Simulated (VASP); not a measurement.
# InP (F-43m) in VASP: notebook

InP is run at these levels: PBE+D3(BJ); tasks: relaxation of cell and atoms, single point.

Everything below comes from runs of VASP 6.6.1. Logs are shortened: lines on timing, memory, paths and dates and some standing lists are left out, and cuts for length are marked.

## 1. The cell of the first run

The structure is cubic, space group F-43m (No. 216). Conventional cell: a = 5.904 Å, b = 5.904 Å, c = 5.904 Å, α = 90.00°, β = 90.00°, γ = 90.00°. Within 3.4 Å of In (site symmetry -43m) lie 4 P at 2.56 Å. Within 3.4 Å of P (site symmetry -43m) lie 4 In at 2.56 Å.

## 2. Relaxation of cell and atoms, PBE+D3(BJ)

Input file INCAR:

```
PREC     = Accurate       # precision mode
ENCUT    = 500            # plane-wave cutoff, eV
EDIFF    = 1E-7           # SCF threshold, eV
ISMEAR   = 0              # smearing method
SIGMA    = 0.02           # smearing width, eV
LREAL    = False          # projectors in reciprocal space
LASPH    = True           # aspherical terms in the spheres
NELM     = 120            # most SCF steps
ALGO     = Normal         # electronic algorithm
ISIF     = 3              # what is computed and relaxed
LWAVE    = False          # write WAVECAR
LCHARG   = False          # write CHGCAR
GGA      = PE             # functional
IVDW     = 12             # dispersion correction
IBRION   = 2              # ionic algorithm
NSW      = 100            # ionic steps
EDIFFG   = -0.01          # ionic threshold
GGA_COMPAT= False        
NELMIN   = 4
```

Input file KPOINTS:

```
regular mesh
0
Gamma
  10 10 10
```

Input file POSCAR:

```
InP
1.0
    0.0000000000      2.9519763000      2.9519763000
    2.9519763000      0.0000000000      2.9519763000
    2.9519763000      2.9519763000      0.0000000000
In P
1 1
Direct
    0.0000000000      0.0000000000      0.0000000000
    0.2500000000      0.2500000000      0.2500000000
```

Potentials or basis: VASP PAW PBE potentials, release 64 (In_d, P).

Launch:

```sh
$ cat potpaw_PBE.64/In_d/POTCAR potpaw_PBE.64/P/POTCAR > POTCAR
$ mpirun -np 1 vasp_std > vasp.out
```

OUTCAR:

```text
PREC = Accurate
   ENCUT = 500
   EDIFF = 1E-7
   ISMEAR = 0
   LREAL = False
   LASPH = True
   NELM = 120
   ISIF = 3
   GGA = PE
   IVDW = 12
   IBRION = 2
   NSW = 100
   EDIFFG = -0.01
   NELMIN = 4
 IVDW          = 12

 ion  position               nearest neighbor table
   1  0.000  0.000  0.000-   2 2.56   2 2.56   2 2.56   2 2.56
   2  0.250  0.250  0.250-   1 2.56   1 2.56   1 2.56   1 2.56

  LATTYP: Found a face centered cubic cell.
 ALAT       =     5.9039526000

  Lattice vectors:

 A1 = (   0.0000000000,   2.9519763000,   2.9519763000)
 A2 = (   2.9519763000,   0.0000000000,   2.9519763000)
 A3 = (   2.9519763000,   2.9519763000,   0.0000000000)

Analysis of symmetry for initial positions (statically):
=====================================================================
 Subroutine PRICEL returns:
 Original cell was already a primitive cell.

 Routine SETGRP: Setting up the symmetry group for a
 face centered cubic supercell.

 Subroutine GETGRP returns: Found 24 space group operations
 (whereof 24 operations were pure point group operations)
 out of a pool of 48 trial point group operations.

The static configuration has the point symmetry T_d .

Analysis of symmetry for dynamics (positions and initial velocities):
=====================================================================
 Subroutine PRICEL returns:
 Original cell was already a primitive cell.

 Routine SETGRP: Setting up the symmetry group for a
 face centered cubic supercell.

 Subroutine GETGRP returns: Found 24 space group operations
 (whereof 24 operations were pure point group operations)
 out of a pool of 48 trial point group operations.

The dynamic configuration has the point symmetry T_d .

 Subroutine INISYM returns: Found 24 space group operations
 (whereof 24 operations are pure point group operations),
 and found     1 'primitive' translations

----------------------------------------------------------------------------------------

                                     Primitive cell

  volume of cell :      51.4480

  direct lattice vectors                    reciprocal lattice vectors
     0.000000000  2.951976300  2.951976300    -0.169378054  0.169378054  0.169378054
     2.951976300  0.000000000  2.951976300     0.169378054 -0.169378054  0.169378054
     2.951976300  2.951976300  0.000000000     0.169378054  0.169378054 -0.169378054

  length of vectors
     4.174724919  4.174724919  4.174724919     0.293371395  0.293371395  0.293371395

  position of ions in fractional coordinates (direct lattice)
     0.000000000  0.000000000  0.000000000
     0.250000000  0.250000000  0.250000000

  ion indices of the primitive-cell ions
   primitive index   ion index
                 1           1
                 2           2

----------------------------------------------------------------------------------------

 KPOINTS: regular mesh

Automatic generation of k-mesh.
 Grid dimensions read from file:
 generate k-points for:   10   10   10

 Generating k-lattice:

  Cartesian coordinates                     Fractional coordinates (reciprocal lattice)
    -0.016937805  0.016937805  0.016937805     0.100000000  0.000000000  0.000000000
     0.016937805 -0.016937805  0.016937805     0.000000000  0.100000000  0.000000000
     0.016937805  0.016937805 -0.016937805     0.000000000  0.000000000  0.100000000

  Length of vectors
     0.029337139  0.029337139  0.029337139

  Shift w.r.t. Gamma in fractional coordinates (k-lattice)
     0.000000000  0.000000000  0.000000000

 Subroutine IBZKPT returns following result:
 ===========================================

 Found     47 irreducible k-points:

 Following reciprocal coordinates:
            Coordinates               Weight
  0.000000  0.000000  0.000000      1.000000
  0.100000  0.000000  0.000000      8.000000
  0.200000  0.000000  0.000000      8.000000
  0.300000  0.000000  0.000000      8.000000
  0.400000  0.000000  0.000000      8.000000
  0.500000  0.000000  0.000000      4.000000
[... 16 lines left out ...]
  0.300000  0.300000  0.000000      6.000000
  0.400000  0.300000  0.000000     24.000000
 [... further k-points ...]
   k-points           NKPTS =     47   k-points in BZ     NKDIM =     47   number of bands    NBANDS=     13
   number of dos      NEDOS =    301   number of ions     NIONS =      2
   total plane-waves  NPLWV =  27000
   dimension x,y,z NGX =    30 NGY =   30 NGZ =   30
   dimension x,y,z NGXF=    60 NGYF=   60 NGZF=   60
   ions per type =               1   1
   NGX,Y,Z   is equivalent  to a cutoff of  11.95, 11.95, 11.95 a.u.
   NGXF,Y,Z  is equivalent  to a cutoff of  23.89, 23.89, 23.89 a.u.
 SYSTEM =  unknown system
   PREC   = accura    normal or accurate (medium, high low for compatibility)
   ISTART =      0    job   : 0-new  1-cont  2-samecut
   ICHARG =      2    charge: 1-file 2-atom 10-const
   ISPIN  =      1    spin polarized calculation?
   LNONCOLLINEAR =      F non collinear calculations
   LSORBIT =      F    spin-orbit coupling
   LASPH  =      T    aspherical Exc in radial PAW
   ENCUT  =  500.0 eV  36.75 Ry    6.06 a.u.   7.61  7.61  7.61*2*pi/ulx,y,z
   NELM   =    120;   NELMIN=  4; NELMDL= -5     # of ELM steps
   EDIFF  = 0.1E-06   stopping-criterion for ELM
   LREAL  =      F    real-space projection
   EDIFFG = -.1E-01   stopping-criterion for IOM
   NSW    =    100    number of steps for IOM
   IBRION =      2    ionic relax: 0-MD 1-quasi-New 2-CG
   NFREE  =      1    steps in history (QN), initial steepest desc. (CG)
   ISIF   =      3    stress and relaxation
   ISYM   =      2    0-nonsym 1-usesym 2-fastsym
   POTIM  = 0.5000    time-step for ionic-motion
   TEBEG  =    0.0;   TEEND  =   0.0 temperature during run
   PSTRESS=    0.0 pullay stress
   NELECT =      18.0000    total number of electrons
   NUPDOWN=      -1.0000    fix difference up-down
   EMIN   =  10.00;   EMAX   =-10.00  energy-range for DOS
   EFERMI =   0.00;   METHOD = LEGACY
   ISMEAR =     0;   SIGMA  =   0.02  broadening in eV -4-tet -1-fermi 0-gaus
   EFERMI_NEDOS =   21; number of points for ismear=-14 and -15
   IALGO  =     38    algorithm
   IMIX   =      4    mixing-type and parameters
     AMIX     =   0.40;   BMIX     =  1.00
     AMIX_MAG =   1.60;   BMIX_MAG =  1.00
  volume/ion in A,a.u.               =      25.72       173.59
  Fermi-wavevector in a.u.,A,eV,Ry     =   1.153567  2.179925 18.105500  1.330717
  Thomas-Fermi vector in A             =   2.290210
   LORBIT       =      0    0 simple, 1 ext, 2 COOP (PROOUT), +10 PAW based schemes
   GGA     = PE    functional components
   LHFCALC =     F    Hartree Fock is set to
   AEXX    =    0.0000 exact exchange contribution
   IVDW    =    12    specifies the selected vdW correction
   LEPSILON=     F    determine dielectric tensor
   LRPA    =     F    only Hartree local field effects (RPA)
 conjugate gradient relaxation of ions
 non-spin polarized calculation
 Gauss-broadening in eV      SIGMA  =   0.02
  energy-cutoff  :      500.00
  volume of cell :       51.45
 maximum number of plane-waves:      1326
   NGX = 15   NGY = 15   NGZ = 15

--------------------------------------- Ionic step        1  -------------------------------------------

 number of electron      17.9999997 magnetization

 Free energy of the ion-electron system (eV)
  ---------------------------------------------------
  ext. energy  EPLUGINS =         0.00000000
  ---------------------------------------------------
  free energy    TOTEN  =        -8.40015709 eV

  energy without entropy =       -8.40015709  energy(sigma->0) =       -8.40015709

------------------------ aborting loop because EDIFF is reached ----------------------------------------

 Edisp (eV)   -0.61226

 E8    (eV) :    -0.2721

  FORCE on cell =-STRESS in cart. coord.  units (eV):
  Direction    XX          YY          ZZ          XY          YZ          ZX
  --------------------------------------------------------------------------------------
  -------------------------------------------------------------------------------------
  Total      -0.12311    -0.12311    -0.12311    -0.00000    -0.00000     0.00000
  in kB      -3.83401    -3.83401    -3.83401    -0.00000    -0.00000     0.00000
  external pressure =       -3.83 kB  Pullay stress =        0.00 kB
[... 61 lines left out ...]
  energy  without entropy=       -9.0127141596  energy(sigma->0) =       -9.01271416

--------------------------------------- Ionic step        3  -------------------------------------------

 number of electron      18.0000001 magnetization

 Free energy of the ion-electron system (eV)
  ---------------------------------------------------
  ext. energy  EPLUGINS =         0.00000000
  ---------------------------------------------------
  free energy    TOTEN  =        -8.39638963 eV

  energy without entropy =       -8.39638963  energy(sigma->0) =       -8.39638963

 E-fermi :   5.1351     XC(G=0):  -9.2130

 val. band max:        5.0164012302   @ k =   0.0000   0.0000   0.0000
 cond. band min:       5.6424778326   @ k =   0.0000   0.0000   0.0000
 fundamental gap:      0.6260766024
 Fermi energy:         5.1351360697

 k-point     1 :       0.0000    0.0000    0.0000
  band No.  band energies     occupation
      1      -9.1376      2.00000
      2      -9.1376      2.00000
      3      -9.1376      2.00000
      4      -8.9933      2.00000
      5      -8.9933      2.00000
      6      -6.3934      2.00000
      7       5.0164      2.00000
      8       5.0164      2.00000
      9       5.0164      2.00000
     10       5.6425      0.00000
     11       9.1093      0.00000
     12       9.1093      0.00000
     13       9.1093      0.00000
[... 353 lines left out ...]
 k-point    24 :       0.4000    0.3000    0.0000
  band No.  band energies     occupation
      1      -9.2786      2.00000
      2      -9.0652      2.00000
      3      -9.0620      2.00000
      4      -9.0261      2.00000
      5      -8.9681      2.00000
      6      -4.7670      2.00000
      7       0.3230      2.00000
      8       2.8807      2.00000
      9       3.1406      2.00000
     10       7.2883      0.00000
     11       8.0423      0.00000
     12      11.8314      0.00000
     13      12.4749      0.00000

 [... further k-points ...]

------------------------ aborting loop because EDIFF is reached ----------------------------------------

 Edisp (eV)   -0.61641

 E8    (eV) :    -0.2740

  FORCE on cell =-STRESS in cart. coord.  units (eV):
  Direction    XX          YY          ZZ          XY          YZ          ZX
  --------------------------------------------------------------------------------------
  -------------------------------------------------------------------------------------
  Total       0.00254     0.00254     0.00254     0.00000     0.00000    -0.00000
  in kB       0.07956     0.07956     0.07956     0.00000     0.00000    -0.00000
  external pressure =        0.08 kB  Pullay stress =        0.00 kB
[... 17 lines left out ...]
  FREE ENERGIE OF THE ION-ELECTRON SYSTEM (eV)
  ---------------------------------------------------
  free  energy   TOTEN  =        -9.0127999030 eV

  energy  without entropy=       -9.0127999030  energy(sigma->0) =       -9.01279990

 reached required accuracy - stopping structural energy minimisation
```

Wall time 2.1 min (1 thread of Intel Xeon (Emerald Rapids), shared host); peak memory 0.2 GiB.

Results:

```yaml
Free_energy: -9.0128 eV
Relaxed_volume: 25.57 Å³/atom
Relaxed_cell: a = 4.166 Å, b = 4.166 Å, c = 4.166 Å, α = 60.00°, β = 60.00°, γ = 60.00°
Space_group_after_relaxing_to_0.1_Å: F-43m (No. 216)
Energy_gained_by_relaxing: 0.2 meV/atom
Ionic_steps: 3
Pressure_after_relaxing: 0.0 GPa
Band_gap_on_the_k_mesh: 0.63 eV
Dispersion_energy_per_atom: -0.308 eV
```

The path:
```tsv
step	energy change (eV)	largest force (eV/Å)	pressure (GPa)	volume (Å³)
1	0.0000	0.0000	-0.38	51.45
2	-0.0003	0.0000	0.19	50.99
3	-0.0004	0.0000	0.01	51.14
```

Final structure:
```
In P
1.0
     0.00000    2.94600    2.94600
     2.94600    0.00000    2.94600
     2.94600    2.94600    0.00000
In P
1 1
Cartesian
  0.0000 0.0000 0.0000
  1.4730 1.4730 1.4730
```

Caveat: semilocal functionals underestimate gaps, and a narrow one can read as zero; spin-orbit coupling is left out, which moves the levels of the heavy elements.

## 3. Single point, PBE+D3(BJ)

This run uses another cell than the first one, of 25.59 Å³/atom.

Input file INCAR:

```
SYSTEM = InP
ALGO     = Normal         ! electronic algorithm
EDIFF    = 1E-6           ! SCF threshold, eV
ENCUT    = 500            ! plane-wave cutoff, eV
GGA      = PE             ! functional
GGA_COMPAT= .False.      
ISIF     = 2              ! what is computed and relaxed
ISMEAR   = 0              ! smearing method
IVDW     = 12             ! dispersion correction
LASPH    = .True.         ! aspherical terms in the spheres
LCHARG   = .False.        ! write CHGCAR
LREAL    = .False.        ! projectors in reciprocal space
LWAVE    = .False.        ! write WAVECAR
NBANDS   = 16             ! bands
NELM     = 120            ! most SCF steps
PREC     = Accurate       ! precision mode
SIGMA    = 0.02           ! smearing width, eV
```

Input file KPOINTS:

```
k-points
0
Gamma
  10 10 10
  0 0 0
```

Input file POSCAR:

```
InP
1.0
    0.0000000000      2.9468568195      2.9468568195
    2.9468568195      0.0000000000      2.9468568195
    2.9468568195      2.9468568195      0.0000000000
In P
1 1
Direct
    0.0000000000      0.0000000000      0.0000000000
    0.2500000000      0.2500000000      0.2500000000
```

Potentials or basis: VASP PAW PBE potentials, release 64 (In_d, P).

Launch:

```sh
$ cat potpaw_PBE.64/In_d/POTCAR potpaw_PBE.64/P/POTCAR > POTCAR
$ mpirun -np 1 vasp_std > vasp.out
```

OUTCAR:

```text
SYSTEM = InP
   EDIFF = 1E-6
   ENCUT = 500
   GGA = PE
   ISIF = 2
   ISMEAR = 0
   IVDW = 12
   LASPH = .True.
   LREAL = .False.
   NELM = 120
   PREC = Accurate
 IVDW          = 12

 ion  position               nearest neighbor table
   1  0.000  0.000  0.000-   2 2.55   2 2.55   2 2.55   2 2.55
   2  0.250  0.250  0.250-   1 2.55   1 2.55   1 2.55   1 2.55

  LATTYP: Found a face centered cubic cell.
 ALAT       =     5.8937136390

  Lattice vectors:

 A1 = (   0.0000000000,   2.9468568195,   2.9468568195)
 A2 = (   2.9468568195,   0.0000000000,   2.9468568195)
 A3 = (   2.9468568195,   2.9468568195,   0.0000000000)

Analysis of symmetry for initial positions (statically):
=====================================================================
 Subroutine PRICEL returns:
 Original cell was already a primitive cell.

 Routine SETGRP: Setting up the symmetry group for a
 face centered cubic supercell.

 Subroutine GETGRP returns: Found 24 space group operations
 (whereof 24 operations were pure point group operations)
 out of a pool of 48 trial point group operations.

The static configuration has the point symmetry T_d .
[... 160 lines left out ...]

 E-fermi :   5.1102     XC(G=0):  -9.2097

 val. band max:        5.0064934453   @ k =   0.0000   0.0000   0.0000
 cond. band min:       5.6278108924   @ k =   0.0000   0.0000   0.0000
 fundamental gap:      0.6213174471
 Fermi energy:         5.1101810709

 k-point     1 :       0.0000    0.0000    0.0000
  band No.  band energies     occupation
      1      -9.1455      2.00000
      2      -9.1455      2.00000
      3      -9.1455      2.00000
      4      -9.0016      2.00000
      5      -9.0016      2.00000
      6      -6.3975      2.00000
[... 433 lines left out ...]
      3      -9.0701      2.00000
      4      -9.0343      2.00000
      5      -8.9765      2.00000
      6      -4.7734      2.00000
[... 8 lines left out ...]
     15      15.5902      0.00000
     16      17.6594      0.00000

 [... further k-points ...]

------------------------ aborting loop because EDIFF is reached ----------------------------------------

 Edisp (eV)   -0.61582

 E8    (eV) :    -0.2737

  FORCE on cell =-STRESS in cart. coord.  units (eV):
  Direction    XX          YY          ZZ          XY          YZ          ZX
  --------------------------------------------------------------------------------------
  -------------------------------------------------------------------------------------
  Total      -0.01768    -0.01768    -0.01768     0.00000    -0.00000    -0.00000
  in kB      -0.55351    -0.55351    -0.55351     0.00000    -0.00000    -0.00000
  external pressure =       -0.55 kB  Pullay stress =        0.00 kB

 VOLUME and BASIS-vectors are now :
 -----------------------------------------------------------------------------
  energy-cutoff  :      500.00
  volume of cell :       51.18
      direct lattice vectors                 reciprocal lattice vectors
     0.000000000  2.946856819  2.946856819    -0.169672309  0.169672309  0.169672309
     2.946856819  0.000000000  2.946856819     0.169672309 -0.169672309  0.169672309
     2.946856819  2.946856819  0.000000000     0.169672309  0.169672309 -0.169672309

 POSITION                                       TOTAL-FORCE (eV/Angst)
 -----------------------------------------------------------------------------------
      0.00000      0.00000      0.00000        -0.000000     -0.000000     -0.000000
      1.47343      1.47343      1.47343         0.000000      0.000000      0.000000
 -----------------------------------------------------------------------------------
    total drift:                                0.000000      0.000000     -0.000000

  FREE ENERGIE OF THE ION-ELECTRON SYSTEM (eV)
  ---------------------------------------------------
  free  energy   TOTEN  =        -9.0127164297 eV

  energy  without entropy=       -9.0127164297  energy(sigma->0) =       -9.01271643
```

OSZICAR:

```text
N       E                     dE             d eps       ncg     rms          rms(c)
DAV:   1     0.114325141752E+03    0.11433E+03   -0.82815E+03  1504   0.122E+03
DAV:   2    -0.676514716899E+00   -0.11500E+03   -0.11002E+03  1632   0.300E+02
DAV:   3    -0.858845374562E+01   -0.79119E+01   -0.78734E+01  1968   0.773E+01
DAV:   4    -0.880168588276E+01   -0.21323E+00   -0.21317E+00  1928   0.134E+01
DAV:   5    -0.881115152614E+01   -0.94656E-02   -0.94655E-02  2256   0.241E+00    0.554E+00
DAV:   6    -0.842301827279E+01    0.38813E+00   -0.62039E-01  2376   0.127E+01    0.333E+00
DAV:   7    -0.839559122689E+01    0.27427E-01   -0.15731E-01  2168   0.308E+00    0.125E+00
DAV:   8    -0.839604793603E+01   -0.45671E-03   -0.14988E-02  1880   0.143E+00    0.312E-01
DAV:   9    -0.839667586888E+01   -0.62793E-03   -0.13003E-03  1880   0.387E-01    0.153E-01
DAV:  10    -0.839682355820E+01   -0.14769E-03   -0.23639E-04  2280   0.194E-01    0.101E-01
DAV:  11    -0.839690038791E+01   -0.76830E-04   -0.11770E-04  1760   0.918E-02    0.439E-02
DAV:  12    -0.839689986452E+01    0.52339E-06   -0.77071E-06  1840   0.282E-02
   1 F= -.90127164E+01 E0= -.90127164E+01  d E =-.718859E-16
```

stdout:

```text
POSCAR found type information on POSCAR InP
 POSCAR found :  2 types and       2 ions
 scaLAPACK will be used
 LDA part: xc-table for (Slater+PW92), standard interpolation
 POSCAR, INCAR and KPOINTS ok, starting setup
 FFT: planning ... GRIDC
 FFT: planning ... GRID_SOFT
 FFT: planning ... GRID
 WAVECAR not read
 entering main loop
```

Run time: 18 s. Hardware: 1 thread of Intel Xeon 8481C, shared host; peak memory 0.2 GiB.

What came out:

```yaml
Free_energy: -9.0127 eV
Pressure: -0.1 GPa
Band_gap_on_the_k_mesh: 0.62 eV
Dispersion_energy_per_atom: -0.308 eV
```

Caveat: semilocal functionals underestimate gaps, and a narrow one can read as zero; spin-orbit coupling is left out, which moves the levels of the heavy elements.
